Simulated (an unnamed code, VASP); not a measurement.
AsS5 in VASP and in the unnamed code

```
As S
1.0
     5.28763    0.00000    0.00000
    -2.64382    4.57922    0.00000
     0.00000    0.00000    4.47694
As S
1 5
Direct
  0.00000 0.00000 0.00000
  0.00000 0.73132 0.50000
  0.73132 0.00000 0.50000
  0.26868 0.26868 0.50000
  0.66667 0.33333 0.00000
  0.33333 0.66667 0.00000
```

Change from the starting cell: species swapped into the Mg5Zn type (P-62m, No. 189).

Alike in both runs: task relaxation of cell and atoms; functional PBE; k mesh 6 × 6 × 4; occupations gaussian, width 0.1 eV; no spin polarisation.

|  | VASP | unnamed code |
| --- | --- | --- |
| version | VASP 6.6.1 | unnamed code |
| potentials or method | VASP PAW PBE potentials, release 64 (As_d, S) | scalar-relativistic, plane waves, PAW |
| plane-wave cutoff (eV) | 510 | 420 |
| valence electrons in the cell | 45 | 45 |

The unnamed code gave:

| Property | Result |
| --- | --- |
| gap on the k mesh at the Fermi level, each at its own relaxed structure (eV) | none |
| relaxed volume (Å³/atom) | 22.26 |
| relaxed length of the cell vector where the two differ most in proportion (Å) | 7.099 |

Problem. Estimate VASP's values.

Solution. gap on the k mesh at the Fermi level, each at its own relaxed structure (eV): none; relaxed volume (Å³/atom): 21.03; relaxed length of the cell vector where the two differ most in proportion (Å): 6.662.

A gap of «none» marks a metal or a gap that the smearing closes. One of these differences is far larger than is usual between the two programs; its cause wasn't traced.

Noted on VASP's run: the volume moved by over 15 %.

Time and hardware:

|  | VASP | unnamed code |
| --- | --- | --- |
| wall time | not given | 102 s |
| run on | 1 core | 1 thread |
| processor | Intel Xeon Platinum 8488C (Sapphire Rapids) | Intel Xeon at 2.7 GHz |
| launch command | `mpirun -np 1 vasp_std > vasp.out` | `dft run input.yaml --threads 1 --pin off --max-ram 2560MiB --backend cpu --events-out ev --progress --plain --runs-dir out` |

Each time is that of a single run on a host shared with other jobs, which can slow it. The unnamed code's time covers its whole relaxation, of 17 steps. The unnamed code was a development build. These times show the scale of the cost.
